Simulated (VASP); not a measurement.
# SbO5 (F-43m) in VASP: a series of runs

The runs below take SbO5 through single point, relaxation of cell and atoms, with PBE.

Everything below comes from runs of VASP 6.6.1. Logs are shortened: lines on timing, memory, paths and dates and some standing lists are left out, and cuts for length are marked.

## Step 1: The cell of the first run

Symmetry: F-43m, No. 216, cubic system. Conventional cell: a = 6.649 Å, b = 6.649 Å, c = 6.649 Å, α = 90.00°, β = 90.00°, γ = 90.00°. Within 3.6 Å of Sb (site symmetry -43m) lie 16 O at 2.76 to 2.88 Å. O (site symmetry -43m) has 12 O at 2.76 Å and 4 Sb at 2.88 Å within 3.6 Å. Within 3.1 Å of O (site symmetry 3m) lie 9 O at 2.35 to 2.76 Å and 3 Sb at 2.76 Å.

The cell was generated, and may not be a known phase.

## Step 2: Single point, PBE

INCAR

```
PREC     = Accurate       # precision mode
ENCUT    = 600            # plane-wave cutoff, eV
EDIFF    = 1E-6           # SCF threshold, eV
ISMEAR   = 0              # smearing method
SIGMA    = 0.1            # smearing width, eV
LREAL    = F              # projectors in reciprocal space
LASPH    = T              # aspherical terms in the spheres
NELM     = 120            # most SCF steps
ALGO     = Normal         # electronic algorithm
ISIF     = 2              # what is computed and relaxed
LWAVE    = F              # write WAVECAR
LCHARG   = F              # write CHGCAR
GGA      = PE             # functional
NBANDS   = 26             # bands
GGA_COMPAT= F
```

KPOINTS

```
Automatic mesh
0
Gamma
  4 4 4
```

POSCAR

```
SbO5
1.0
    0.0000000000      3.3245296300      3.3245296300
    3.3245296300      0.0000000000      3.3245296300
    3.3245296300      3.3245296300      0.0000000000
Sb O
1 5
Direct
    0.0000000000      0.0000000000      0.0000000000
    0.7500000000      0.7500000000      0.7500000000
    0.3750000000      0.3750000000      0.8750000000
    0.3750000000      0.8750000000      0.3750000000
    0.8750000000      0.3750000000      0.3750000000
    0.3750000000      0.3750000000      0.3750000000
```

Potentials or basis: VASP PAW PBE potentials, release 64 (Sb, O).

Started as:

```sh
$ cat potpaw_PBE.64/Sb/POTCAR potpaw_PBE.64/O/POTCAR > POTCAR
$ mpirun -np 1 vasp_std > vasp.out
```

OUTCAR:

```text
PREC = Accurate
   ENCUT = 600
   EDIFF = 1E-6
   ISMEAR = 0
   LREAL = F
   LASPH = T
   NELM = 120
   ISIF = 2
   GGA = PE

 ion  position               nearest neighbor table
   1  0.000  0.000  0.000-   4 2.76   5 2.76   3 2.76   6 2.76   6 2.76   6 2.76   3 2.76   5 2.76
                             5 2.76   3 2.76   4 2.76   4 2.76
   2  0.750  0.750  0.750-
   3  0.375  0.375  0.875-   1 2.76   1 2.76   1 2.76
   4  0.375  0.875  0.375-   1 2.76   1 2.76   1 2.76
   5  0.875  0.375  0.375-   1 2.76   1 2.76   1 2.76
   6  0.375  0.375  0.375-   1 2.76   1 2.76   1 2.76

  LATTYP: Found a face centered cubic cell.
 ALAT       =     6.6490592600

  Lattice vectors:

 A1 = (   0.0000000000,   3.3245296300,   3.3245296300)
 A2 = (   3.3245296300,   0.0000000000,   3.3245296300)
 A3 = (   3.3245296300,   3.3245296300,   0.0000000000)

Analysis of symmetry for initial positions (statically):
=====================================================================
 Subroutine PRICEL returns:
 Original cell was already a primitive cell.

 Routine SETGRP: Setting up the symmetry group for a
 face centered cubic supercell.

 Subroutine GETGRP returns: Found 24 space group operations
 (whereof 24 operations were pure point group operations)
 out of a pool of 48 trial point group operations.

The static configuration has the point symmetry T_d .

Analysis of symmetry for dynamics (positions and initial velocities):
=====================================================================
 Subroutine PRICEL returns:
 Original cell was already a primitive cell.

 Routine SETGRP: Setting up the symmetry group for a
 face centered cubic supercell.

 Subroutine GETGRP returns: Found 24 space group operations
 (whereof 24 operations were pure point group operations)
 out of a pool of 48 trial point group operations.

The dynamic configuration has the point symmetry T_d .

 Subroutine INISYM returns: Found 24 space group operations
 (whereof 24 operations are pure point group operations),
 and found     1 'primitive' translations

----------------------------------------------------------------------------------------

                                     Primitive cell

  volume of cell :      73.4887

[... 78 lines left out ...]
   NELM   =    120;   NELMIN=  2; NELMDL= -5     # of ELM steps
   EDIFF  = 0.1E-05   stopping-criterion for ELM
   LREAL  =      F    real-space projection
   EDIFFG = 0.1E-04   stopping-criterion for IOM
   NSW    =      0    number of steps for IOM
   IBRION =     -1    ionic relax: 0-MD 1-quasi-New 2-CG
   NFREE  =      0    steps in history (QN), initial steepest desc. (CG)
   ISIF   =      2    stress and relaxation
   ISYM   =      2    0-nonsym 1-usesym 2-fastsym
   POTIM  = 0.5000    time-step for ionic-motion
   TEBEG  =    0.0;   TEEND  =   0.0 temperature during run
   PSTRESS=    0.0 pullay stress
   NELECT =      35.0000    total number of electrons
   NUPDOWN=      -1.0000    fix difference up-down
   EMIN   =  10.00;   EMAX   =-10.00  energy-range for DOS
   EFERMI =   0.00;   METHOD = LEGACY
   ISMEAR =     0;   SIGMA  =   0.10  broadening in eV -4-tet -1-fermi 0-gaus
   EFERMI_NEDOS =   21; number of points for ismear=-14 and -15
   IALGO  =     38    algorithm
   IMIX   =      4    mixing-type and parameters
     AMIX     =   0.40;   BMIX     =  1.00
     AMIX_MAG =   1.60;   BMIX_MAG =  1.00
  volume/ion in A,a.u.               =      12.25        82.65
  Fermi-wavevector in a.u.,A,eV,Ry     =   1.278470  2.415959 22.238536  1.634486
  Thomas-Fermi vector in A             =   2.411011
   LORBIT       =      0    0 simple, 1 ext, 2 COOP (PROOUT), +10 PAW based schemes
   GGA     = PE    functional components
   LHFCALC =     F    Hartree Fock is set to
   AEXX    =    0.0000 exact exchange contribution
   IVDW    =     0    specifies the selected vdW correction
   LEPSILON=     F    determine dielectric tensor
   LRPA    =     F    only Hartree local field effects (RPA)
 non-spin polarized calculation
 Gauss-broadening in eV      SIGMA  =   0.10
  energy-cutoff  :      600.00
  volume of cell :       73.49
 maximum number of plane-waves:      2477
 NGX is ok and might be reduce to    40
   NGX = 19   NGY = 19   NGZ = 19

 number of electron      35.0000003 magnetization

 Free energy of the ion-electron system (eV)
  ---------------------------------------------------
  ext. energy  EPLUGINS =         0.00000000
  ---------------------------------------------------
  free energy    TOTEN  =       -20.79743142 eV

  energy without entropy =      -20.70528753  energy(sigma->0) =      -20.75135948

 E-fermi :   2.6532     XC(G=0): -10.7105

 val. band max:        2.6528793344   @ k =   0.5000   0.5000   0.0000
 cond. band min:       2.6944851040   @ k =   0.5000   0.2500   0.0000
 fundamental gap:      0.0416057696
 Fermi energy:         2.6532181870

 k-point     1 :       0.0000    0.0000    0.0000
  band No.  band energies     occupation
      1     -15.8750      2.00000
      2     -13.0881      2.00000
      3     -13.0881      2.00000
      4     -13.0881      2.00000
      5     -12.6645      2.00000
      6      -4.1390      2.00000
[... 221 lines left out ...]
     25      15.1235      0.00000
     26      15.5463      0.00000

------------------------ aborting loop because EDIFF is reached ----------------------------------------

  FORCE on cell =-STRESS in cart. coord.  units (eV):
  Direction    XX          YY          ZZ          XY          YZ          ZX
  --------------------------------------------------------------------------------------
  -------------------------------------------------------------------------------------
  Total       -8.0528468     -8.0528468     -8.0528468      0.0000000      0.0000000     -0.0000000
  in kB     -175.5655905   -175.5655905   -175.5655905      0.0000000      0.0000000     -0.0000000
  external PRESSURE =    -175.5655905 kB  Pullay stress =       0.0000000 kB

 VOLUME and BASIS-vectors are now :
 -----------------------------------------------------------------------------
  energy-cutoff  :      600.00
  volume of cell :       73.49
      direct lattice vectors                 reciprocal lattice vectors
     0.000000000  3.324529630  3.324529630    -0.150397216  0.150397216  0.150397216
     3.324529630  0.000000000  3.324529630     0.150397216 -0.150397216  0.150397216
     3.324529630  3.324529630  0.000000000     0.150397216  0.150397216 -0.150397216

 POSITION                                       TOTAL-FORCE (eV/Angst)
 -----------------------------------------------------------------------------------
      0.00000      0.00000      0.00000         0.000000      0.000000     -0.000000
      4.98679      4.98679      4.98679         0.000000      0.000000     -0.000000
      4.15566      4.15566      2.49340         0.036301      0.036301     -0.036301
      4.15566      2.49340      4.15566         0.036301     -0.036301      0.036301
      2.49340      4.15566      4.15566        -0.036301      0.036301      0.036301
      2.49340      2.49340      2.49340        -0.036301     -0.036301     -0.036301
 -----------------------------------------------------------------------------------
    total drift:                                0.000000      0.000000      0.000000

  FREE ENERGIE OF THE ION-ELECTRON SYSTEM (eV)
  ---------------------------------------------------
  free  energy   TOTEN  =       -20.7974314239 eV

  energy  without entropy=      -20.7052875300  energy(sigma->0) =      -20.75135948
```

It took 28 s on 1 thread of Intel Xeon (Emerald Rapids), shared host; peak memory 0.23 GiB.

What came out:

| Property | Result |
| --- | --- |
| Free energy | -20.7974 eV |
| Pressure | -17.6 GPa |
| Band gap on the k mesh | zero (an odd number of electrons rules out a gap without spin polarisation) |

Caveat: the k points lie up to 0.41 Å⁻¹ apart, too coarse for converged energies and pressures of a metal; spin-orbit coupling is left out, which moves the levels of the heavy elements; an odd number of electrons without spin polarisation forces a metal; a magnetic or distorted state may lie lower.

## Step 3: Relaxation of cell and atoms, PBE

This run uses another cell than the first one, of 9.90 Å³/atom.

INCAR

```
PREC     = Accurate       # precision mode
ENCUT    = 600            # plane-wave cutoff, eV
EDIFF    = 1E-7           # SCF threshold, eV
ISMEAR   = 0              # smearing method
SIGMA    = 0.1            # smearing width, eV
LREAL    = F              # projectors in reciprocal space
LASPH    = T              # aspherical terms in the spheres
NELM     = 120            # most SCF steps
ALGO     = Normal         # electronic algorithm
ISIF     = 3              # what is computed and relaxed
LWAVE    = F              # write WAVECAR
LCHARG   = F              # write CHGCAR
GGA      = PE             # functional
IBRION   = 2              # ionic algorithm
NSW      = 100            # ionic steps
EDIFFG   = -0.01          # ionic threshold
GGA_COMPAT= F            
NELMIN   = 4
```

KPOINTS

```
regular mesh
0
Gamma
  10 10 10
```

POSCAR

```
SbO5
1.0
    0.0000000000      3.0972051240      3.0972051240
    3.0972051240      0.0000000000      3.0972051240
    3.0972051240      3.0972051240      0.0000000000
Sb O
1 5
Direct
    0.0000000000      0.0000000000      0.0000000000
    0.7500000000      0.7500000000      0.7500000000
    0.3733064183      0.8800807450      0.3733064183
    0.3733064183      0.3733064183      0.8800807450
    0.3733064183      0.3733064183      0.3733064183
    0.8800807450      0.3733064183      0.3733064183
```

Potentials or basis: VASP PAW PBE potentials, release 64 (Sb, O).

Started as:

```sh
$ cat potpaw_PBE.64/Sb/POTCAR potpaw_PBE.64/O/POTCAR > POTCAR
$ mpirun -np 1 vasp_std > vasp.out
```

Run time: 4.8 min. Hardware: 1 thread of Intel Xeon 8481C, shared host; peak memory 0.24 GiB.

The run converged. Its results:

```yaml
Free_energy: -21.8509 eV
Relaxed_volume: 9.77 Å³/atom
Relaxed_cell: a = 4.361 Å, b = 4.361 Å, c = 4.361 Å, α = 60.00°, β = 60.00°, γ = 60.00°
Space_group_after_relaxing_to_0.1_Å: F-43m (No. 216)
Energy_gained_by_relaxing: 0.7 meV/atom
Ionic_steps: 5
Pressure_after_relaxing: 0.0 GPa
Band_gap_on_the_k_mesh: zero (an odd number of electrons rules out a gap without spin polarisation)
```

Step by step:
```
step  energy change (eV)  largest force (eV/Å)  pressure (GPa)  volume (Å³)
   1              0.0000                0.0322           -1.48        59.42
   2             -0.0037                0.0296            0.04        58.64
   3             -0.0037                0.0296            0.04        58.64
   4             -0.0039                0.0220            0.02        58.64
   5             -0.0041                0.0004            0.02        58.65
```

Final structure:
```cif
data_structure
_symmetry_space_group_name_H-M 'P 1'
_symmetry_Int_Tables_number 1
_cell_length_a 4.3610
_cell_length_b 4.3610
_cell_length_c 4.3610
_cell_angle_alpha 60.000
_cell_angle_beta 60.000
_cell_angle_gamma 60.000
_cell_volume 58.65
loop_
_atom_site_label
_atom_site_type_symbol
_atom_site_fract_x
_atom_site_fract_y
_atom_site_fract_z
_atom_site_occupancy
Sb1 Sb 0.00000 0.00000 0.00000 1
O1 O 0.75000 0.75000 0.75000 1
O2 O 0.37400 0.87800 0.37400 1
O3 O 0.37400 0.37400 0.87800 1
O4 O 0.37400 0.37400 0.37400 1
O5 O 0.87800 0.37400 0.37400 1
```

Levels at points of the mesh, in eV from the Fermi level:
| k point | band 16 | band 17 | band 18 | band 19 | band 20 | band 21 |
| --- | --- | --- | --- | --- | --- | --- |
| (0.00, 0.00, 0.00) | 0.38 | 0.38 | 0.38 | 1.15 | 1.15 | 1.15 |
| (0.50, 0.00, 0.00) | -0.19 | -0.12 | -0.12 | 0.41 | 1.21 | 1.21 |
| (0.50, 0.50, 0.00) | -0.37 | -0.13 | -0.08 | -0.08 | 1.04 | 1.04 |

Caveat: spin-orbit coupling is left out, which moves the levels of the heavy elements; an odd number of electrons without spin polarisation forces a metal; a magnetic or distorted state may lie lower.

## Step 4: Single point, PBE

This run uses another cell than the first one, of 9.90 Å³/atom.

INCAR

```
SYSTEM = SbO5
PREC = Accurate
ENCUT = 600
EDIFF = 1E-6
ISMEAR = 0
SIGMA = 0.1
LREAL = .FALSE.
LASPH = .TRUE.
NELM = 120
ALGO = Normal
ISIF = 2
LWAVE = .FALSE.
LCHARG = .FALSE.
GGA = PE
NBANDS = 26
GGA_COMPAT = .FALSE.
```

KPOINTS

```
Automatic mesh
0
G
  6 6 6
  0 0 0
```

POSCAR

```
SbO5
1.0
    0.0000000000      3.0972051240      3.0972051240
    3.0972051240      0.0000000000      3.0972051240
    3.0972051240      3.0972051240      0.0000000000
Sb O
1 5
Direct
    0.0000000000      0.0000000000      0.0000000000
    0.2500000000      0.2500000000      0.2500000000
    0.6266935817      0.6266935817      0.6266935817
    0.1199192550      0.6266935817      0.6266935817
    0.6266935817      0.6266935817      0.1199192550
    0.6266935817      0.1199192550      0.6266935817
```

Started as:

```sh
$ cat potpaw_PBE.64/Sb/POTCAR potpaw_PBE.64/O/POTCAR > POTCAR
$ mpirun -np 1 vasp_std > vasp.out
```

Wall time 32 s (1 thread of Intel Xeon (Emerald Rapids), shared host); peak memory 0.21 GiB.

The run converged. Its results:

```
Free energy            : -21.8423 eV
Pressure               : -1.3 GPa
Largest force          : 0.034 eV/Å
Band gap on the k mesh : zero (an odd number of electrons rules out a gap without spin polarisation)
```

Forces on the atoms (eV/Å):
```
Sb   0.000  0.000  0.000
O    0.000  0.000  0.000
O   -0.020 -0.020 -0.020
O   -0.020  0.020  0.020
O    0.020  0.020 -0.020
O    0.020 -0.020  0.020
```

Levels at points of the mesh, in eV from the Fermi level:
```csv
k point,band 13,band 14,band 15,band 16,band 17,band 18,band 19,band 20,band 21,band 22
"(0.00, 0.00, 0.00)",-1.53,-1.53,-1.53,0.32,0.32,0.32,1.09,1.09,1.09,5.17
"(0.50, 0.00, 0.00)",-1.99,-1.89,-1.60,-0.22,-0.13,-0.13,0.35,1.14,1.14,4.43
"(0.50, 0.50, 0.00)",-1.82,-1.82,-1.73,-0.36,-0.17,-0.08,-0.08,0.98,0.98,4.57
```

Caveat: spin-orbit coupling is left out, which moves the levels of the heavy elements; an odd number of electrons without spin polarisation forces a metal; a magnetic or distorted state may lie lower.

(Part 1 of 2 ends here.)

The gap in the log of VASP goes by the Fermi energy; the results here count the filled bands.